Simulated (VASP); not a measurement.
Write the native input for VASP 6.6.1 that does the following.

```
Task                   : single point
Functional             : PBE
Potentials or basis    : VASP PAW PBE potentials, release 64 (Pt, H)
Cutoff                 : 520 eV
k mesh                 : 5 × 5 × 1
Occupations            : gaussian, width 0.1 eV
Spin                   : collinear spin
Starting moments       : [0.0, 0.0, 0.0, 0.0, 0.0, 0.0, 0.0, 0.0, 0.0, 0.0, 0.0, 0.0, 1.0] μB
Dipole correction      : yes
Further INCAR settings : ALGO = Normal; EDIFF = 1e-06; NBANDS = 76
```

The structure of HPt12 lies in POSCAR:

```
HPt12
1.0
    5.6145835605      0.0000000000      0.0000000000
    0.0000000000      5.6145835605      0.0000000000
    0.0000000000      0.0000000000     20.8516597862
Pt H
12 1
Direct
    0.2500000000      0.2500000000      0.1918312519
    0.2500000000      0.7500000000      0.1918312519
    0.7500000000      0.2500000000      0.1918312519
    0.7500000000      0.7500000000      0.1918312519
    0.0000000000      0.0000000000      0.2842219789
    0.0000000000      0.5000000000      0.2842219789
    0.5000000000      0.0000000000      0.2842219789
    0.5000000000      0.5000000000      0.2842219789
    0.2500000000      0.2500000000      0.3765484315
    0.2500000000      0.7500000000      0.3765484315
    0.7500000000      0.2500000000      0.3765484315
    0.7500000000      0.7500000000      0.3765484315
    0.2500000000      0.2500000000      0.4834943544
```

The input as run:

INCAR

```
PREC = Accurate
ENCUT = 520
EDIFF = 1E-6
ISMEAR = 0
SIGMA = 0.1
LREAL = False
LASPH = True
NELM = 150
ALGO = Normal
ISIF = 2
LWAVE = False
LCHARG = False
ISPIN = 2
MAGMOM = 0 0 0 0 0 0 0 0 0 0 0 0 1
LORBIT = 11
LMAXMIX = 4
LDIPOL = True
IDIPOL = 3
DIPOL = 0.5 0.5 0.300
GGA = PE
NBANDS = 76
KPAR = 4
```

KPOINTS

```
Automatic mesh
0
Gamma
  5 5 1
```

Potentials or basis: VASP PAW PBE potentials, release 64 (Pt, H).

Command:

```bash
$ cat potpaw_PBE.64/Pt/POTCAR potpaw_PBE.64/H/POTCAR > POTCAR
$ mpirun -np 4 vasp_std > vasp.out
```

It gave:

```json
{"Largest force": "2.928 eV/Å", "Net moment": "0.00 μB per cell", "Valence electrons inside the program's atomic spheres": "Pt 9.04, 9.05, 9.22, 9.02 (each value once); H 0.37"}
```

It took 25 min on 4 MPI ranks on Intel(R) Xeon(R) Platinum 8259CL CPU @ 2.50GHz (Skylake/Cascade Lake), with other jobs on the host, peak memory 1.1 GiB a rank.
